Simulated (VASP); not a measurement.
# Al2P3 in VASP: single point with PBE

Aim: the single point of Al2P3 with PBE.

Everything below comes from runs of VASP 6.6.1. Logs are shortened: lines on timing, memory, paths and dates and some standing lists are left out, and cuts for length are marked.

**1. The cell of the first run**

The cell holds a sheet with vacuum, 5 atoms: a = 6.069 Å, b = 6.069 Å, c = 23.800 Å, α = 90.00°, β = 90.00°, γ = 120.00°.

**2. Single point, PBE**

INCAR reads:

```
SYSTEM = Al2P3
  PREC = Accurate
  ENCUT = 400
  EDIFF = 1E-6
  ISMEAR = 0
  SIGMA = 0.1
  LREAL = .FALSE.
  LASPH = .TRUE.
  NELM = 120
  ALGO = Normal
  ISIF = 2
  LWAVE = .FALSE.
  LCHARG = .TRUE.
  LDIPOL = .TRUE.
  IDIPOL = 3
  DIPOL = 0.5 0.5 0.294
  GGA = PE
  LELF = .TRUE.
  LVHAR = .TRUE.
  LVACPOTAV = .TRUE.
  NBANDS = 18
  GGA_COMPAT = .FALSE.
  NELMDL = -8
```

KPOINTS reads:

```
regular mesh
0
G
  3 3 1
  0 0 0
```

POSCAR reads:

```
Al2P3
1.0
    5.2558458559     -3.0344634933      0.0000000000
   -0.0000004559      6.0689277763      0.0000000000
    0.0000000000      0.0000000000     23.8000000000
Al P
2 3
Direct
    0.3333333333      0.3333333333      0.2941176471
    0.6666666667      0.0000000000      0.2941176471
    0.0000000000     -0.0946846848      0.2941176471
    0.7613513514      0.4280180181      0.2941176471
    0.2386486486      0.6666666667      0.2941176471
```

Potentials or basis: VASP PAW PBE potentials, release 64 (Al, P).

Launch:

```bash
> cat potpaw_PBE.64/Al/POTCAR potpaw_PBE.64/P/POTCAR > POTCAR
> mpirun -np 1 vasp_std > vasp.out
```

OUTCAR:

```text
SYSTEM = Al2P3
   PREC = Accurate
   ENCUT = 400
   EDIFF = 1E-6
   ISMEAR = 0
   LREAL = .FALSE.
   LASPH = .TRUE.
   NELM = 120
   ISIF = 2
   GGA = PE
   NELMDL = -8

 ion  position               nearest neighbor table
   1  0.333  0.333  0.294-   4 2.36   3 2.36   5 2.36
   2  0.667  0.000  0.294-   3 2.36   5 2.36   4 2.36
   3  0.000  0.905  0.294-   2 2.36   1 2.36   5 2.51   4 2.51
   4  0.761  0.428  0.294-   1 2.36   2 2.36   3 2.51   5 2.51
   5  0.239  0.667  0.294-   2 2.36   1 2.36   3 2.51   4 2.51

  LATTYP: Found a hexagonal cell.
 ALAT       =     6.0689277762
 C/A-ratio  =     3.9216152964

  Lattice vectors:

 A1 = (   5.2558458559,  -3.0344634933,   0.0000000000)
 A2 = (  -0.0000004559,   6.0689277763,   0.0000000000)
 A3 = (   0.0000000000,   0.0000000000,  23.8000000000)

Analysis of symmetry for initial positions (statically):
=====================================================================
 Subroutine PRICEL returns:
 Original cell was already a primitive cell.

 Routine SETGRP: Setting up the symmetry group for a
 hexagonal supercell.

 Subroutine GETGRP returns: Found 12 space group operations
 (whereof  2 operations were pure point group operations)
 out of a pool of 24 trial point group operations.

The static configuration has the point symmetry C_1h.
 The point group associated with its full space group is D_3h.

Analysis of symmetry for dynamics (positions and initial velocities):
=====================================================================
 Subroutine PRICEL returns:
 Original cell was already a primitive cell.

 Routine SETGRP: Setting up the symmetry group for a
 hexagonal supercell.

 Subroutine GETGRP returns: Found 12 space group operations
 (whereof  2 operations were pure point group operations)
 out of a pool of 24 trial point group operations.

The dynamic configuration has the point symmetry C_1h.
 The point group associated with its full space group is D_3h.

 Subroutine INISYM returns: Found 12 space group operations
 (whereof  2 operations are pure point group operations),
 and found     1 'primitive' translations

----------------------------------------------------------------------------------------

                                     Primitive cell

  volume of cell :     759.1569

  direct lattice vectors                    reciprocal lattice vectors
     5.255845856 -3.034463493  0.000000000     0.190264340  0.000000014  0.000000000
    -0.000000456  6.068927776  0.000000000     0.095132158  0.164773759  0.000000000
     0.000000000  0.000000000 23.800000000     0.000000000  0.000000000  0.042016807

  length of vectors
     6.068927776  6.068927776 23.800000000     0.190264340  0.190264340  0.042016807

  position of ions in fractional coordinates (direct lattice)
     0.333333333  0.333333333  0.294117647
     0.666666667  0.000000000  0.294117647
     0.000000000  0.905315315  0.294117647
     0.761351351  0.428018018  0.294117647
     0.238648649  0.666666667  0.294117647

  ion indices of the primitive-cell ions
   primitive index   ion index
                 1           1
                 2           2
                 3           3
                 4           4
                 5           5

----------------------------------------------------------------------------------------

 KPOINTS: regular mesh

Automatic generation of k-mesh.
 Grid dimensions read from file:
 generate k-points for:    3    3    1

 Generating k-lattice:

  Cartesian coordinates                     Fractional coordinates (reciprocal lattice)
     0.063421447  0.000000005  0.000000000     0.333333333 -0.000000000  0.000000000
     0.031710719  0.054924586  0.000000000     0.000000000  0.333333333  0.000000000
     0.000000000  0.000000000  0.042016807     0.000000000  0.000000000  1.000000000

  Length of vectors
     0.063421447  0.063421447  0.042016807

  Shift w.r.t. Gamma in fractional coordinates (k-lattice)
     0.000000000  0.000000000  0.000000000

 Subroutine IBZKPT returns following result:
 ===========================================

 Found      3 irreducible k-points:

 Following reciprocal coordinates:
            Coordinates               Weight
  0.000000  0.000000  0.000000      1.000000
  0.333333  0.000000  0.000000      6.000000
  0.333333  0.333333  0.000000      2.000000
   k-points           NKPTS =      3   k-points in BZ     NKDIM =      3   number of bands    NBANDS=     18
   number of dos      NEDOS =    301   number of ions     NIONS =      5
   total plane-waves  NPLWV = 256000
   dimension x,y,z NGX =    40 NGY =   40 NGZ =  160
   dimension x,y,z NGXF=    80 NGYF=   80 NGZF=  320
   ions per type =               2   3
   NGX,Y,Z   is equivalent  to a cutoff of  10.96, 10.96, 11.18 a.u.
   NGXF,Y,Z  is equivalent  to a cutoff of  21.91, 21.91, 22.35 a.u.
 SYSTEM =  Al2P3
   PREC   = accura    normal or accurate (medium, high low for compatibility)
   ISTART =      0    job   : 0-new  1-cont  2-samecut
   ICHARG =      2    charge: 1-file 2-atom 10-const
   ISPIN  =      1    spin polarized calculation?
   LNONCOLLINEAR =      F non collinear calculations
   LSORBIT =      F    spin-orbit coupling
   LASPH  =      T    aspherical Exc in radial PAW
   ENCUT  =  400.0 eV  29.40 Ry    5.42 a.u.   9.90  9.90 38.81*2*pi/ulx,y,z
   NELM   =    120;   NELMIN=  2; NELMDL= -8     # of ELM steps
   EDIFF  = 0.1E-05   stopping-criterion for ELM
   LREAL  =      F    real-space projection
   EDIFFG = 0.1E-04   stopping-criterion for IOM
   NSW    =      0    number of steps for IOM
   IBRION =     -1    ionic relax: 0-MD 1-quasi-New 2-CG
   NFREE  =      0    steps in history (QN), initial steepest desc. (CG)
   ISIF   =      2    stress and relaxation
   ISYM   =      2    0-nonsym 1-usesym 2-fastsym
   POTIM  = 0.5000    time-step for ionic-motion
   TEBEG  =    0.0;   TEEND  =   0.0 temperature during run
   PSTRESS=    0.0 pullay stress
   NELECT =      21.0000    total number of electrons
   NUPDOWN=      -1.0000    fix difference up-down
   EMIN   =  10.00;   EMAX   =-10.00  energy-range for DOS
   EFERMI =   0.00;   METHOD = LEGACY
   ISMEAR =     0;   SIGMA  =   0.10  broadening in eV -4-tet -1-fermi 0-gaus
   EFERMI_NEDOS =   21; number of points for ismear=-14 and -15
   IALGO  =     38    algorithm
   IMIX   =      4    mixing-type and parameters
     AMIX     =   0.40;   BMIX     =  1.00
     AMIX_MAG =   1.60;   BMIX_MAG =  1.00
  volume/ion in A,a.u.               =     151.83      1024.61
  Fermi-wavevector in a.u.,A,eV,Ry     =   0.495113  0.935627  3.335286  0.245137
  Thomas-Fermi vector in A             =   1.500396
   LORBIT       =      0    0 simple, 1 ext, 2 COOP (PROOUT), +10 PAW based schemes
   GGA     = PE    functional components
   LHFCALC =     F    Hartree Fock is set to
   AEXX    =    0.0000 exact exchange contribution
   IVDW    =     0    specifies the selected vdW correction
   LEPSILON=     F    determine dielectric tensor
   LRPA    =     F    only Hartree local field effects (RPA)
 non-spin polarized calculation
 Gauss-broadening in eV      SIGMA  =   0.10
  energy-cutoff  :      400.00
  volume of cell :      759.16
 maximum number of plane-waves:     13824
 NGX is ok and might be reduce to    40
   NGX = 19   NGY = 19   NGZ = 77

 dipolmoment           0.000000      0.000000     -0.000000 electrons x Angstroem

 number of electron      21.0000002 magnetization

 dipolmoment           0.000000      0.000000      0.000000 electrons x Angstroem

 Free energy of the ion-electron system (eV)
  ---------------------------------------------------
  ext. energy  EPLUGINS =         0.00000000
  ---------------------------------------------------
  free energy    TOTEN  =       -20.94759067 eV

  energy without entropy =      -20.90289715  energy(sigma->0) =      -20.92524391

 E-fermi :  -3.7461     XC(G=0):  -1.7959

 val. band max:       -3.8578439391   @ k =   0.3333   0.3333   0.0000
 cond. band min:      -3.7381669689   @ k =   0.3333   0.0000   0.0000
 fundamental gap:      0.1196769701
 Fermi energy:        -3.7461428863

 k-point     1 :       0.0000    0.0000    0.0000
  band No.  band energies     occupation
      1     -15.6624      2.00000
      2     -12.3930      2.00000
      3     -12.3930      2.00000
      4      -9.6438      2.00000
      5      -7.6719      2.00000
      6      -7.6719      2.00000
      7      -7.5320      2.00000
      8      -6.4260      2.00000
      9      -3.4441      0.00002
     10      -3.4441      0.00002
     11      -1.6996      0.00000
     12      -1.6996      0.00000
     13      -0.9739      0.00000
     14      -0.7283      0.00000
     15      -0.4894      0.00000
     16       0.4860      0.00000
     17       1.2120      0.00000
     18       1.5888      0.00000

 k-point     2 :       0.3333    0.0000    0.0000
  band No.  band energies     occupation
      1     -15.3766      2.00000
      2     -13.1980      2.00000
      3     -12.6228      2.00000
      4      -9.2354      2.00000
      5      -7.9792      2.00000
      6      -6.6919      2.00000
      7      -6.0194      2.00000
      8      -5.3340      2.00000
      9      -4.4036      2.00000
     10      -4.4024      2.00000
     11      -3.7382      0.91019
     12      -2.9711      0.00000
     13      -1.0041      0.00000
     14      -0.1957      0.00000
     15       0.1053      0.00000
     16       0.5087      0.00000
     17       1.2318      0.00000
     18       1.6413      0.00000

 k-point     3 :       0.3333    0.3333    0.0000
  band No.  band energies     occupation
      1     -15.1814      2.00000
      2     -13.2135      2.00000
      3     -13.2135      2.00000
      4      -7.9504      2.00000
      5      -7.8458      2.00000
      6      -7.8458      2.00000
      7      -5.6466      2.00000
      8      -4.5085      2.00000
      9      -4.5085      2.00000
     10      -3.9622      1.99776
     11      -3.8578      1.88582
     12      -3.8578      1.88582
     13      -0.9126      0.00000
     14      -0.2500      0.00000
     15      -0.2500      0.00000
     16      -0.0658      0.00000
     17      -0.0658      0.00000
     18       1.7906      0.00000

------------------------ aborting loop because EDIFF is reached ----------------------------------------

  FORCE on cell =-STRESS in cart. coord.  units (eV):
  Direction    XX          YY          ZZ          XY          YZ          ZX
  --------------------------------------------------------------------------------------
  -------------------------------------------------------------------------------------
  Total       -0.0564331     -0.0564331     -0.0072822     -0.0000000      0.0000000      0.0000000
  in kB       -0.1191003     -0.1191003     -0.0153688     -0.0000000      0.0000000      0.0000000
  external PRESSURE =      -0.0845231 kB  Pullay stress =       0.0000000 kB

 VOLUME and BASIS-vectors are now :
 -----------------------------------------------------------------------------
  energy-cutoff  :      400.00
  volume of cell :      759.16
      direct lattice vectors                 reciprocal lattice vectors
     5.255845856 -3.034463493  0.000000000     0.190264340  0.000000014  0.000000000
    -0.000000456  6.068927776  0.000000000     0.095132158  0.164773759  0.000000000
     0.000000000  0.000000000 23.800000000     0.000000000  0.000000000  0.042016807

 POSITION                                       TOTAL-FORCE (eV/Angst)
 -----------------------------------------------------------------------------------
      1.75195      1.01149      7.00000        -0.000000      0.000000     -0.000000
      3.50390     -2.02298      7.00000        -0.000000      0.000000     -0.000000
     -0.00000      5.49429      7.00000        -0.000000      0.000486      0.000000
      4.00155      0.28732      7.00000        -0.000421     -0.000243      0.000000
      1.25430      3.32178      7.00000         0.000421     -0.000243      0.000000
 -----------------------------------------------------------------------------------
    total drift:                                0.000000      0.000023     -0.000020

  FREE ENERGIE OF THE ION-ELECTRON SYSTEM (eV)
  ---------------------------------------------------
  free  energy   TOTEN  =       -20.9475906681 eV

  energy  without entropy=      -20.9028971453  energy(sigma->0) =      -20.92524391

 vacuum level on the upper side and lower side of the slab         1.358         1.358
```

Wall time 96 s (1 thread of Intel Xeon 8481C, shared host); peak memory 0.52 GiB.

Results:

```yaml
Free_energy: -20.9476 eV
Band_gap_on_the_k_mesh: zero (an odd number of electrons rules out a gap without spin polarisation)
```

Caveat: the k points lie up to 0.40 Å⁻¹ apart, too coarse for converged energies and pressures of a metal; an odd number of electrons without spin polarisation forces a metal; a magnetic or distorted state may lie lower.

The gap in the log of VASP goes by the Fermi energy; the results here count the filled bands.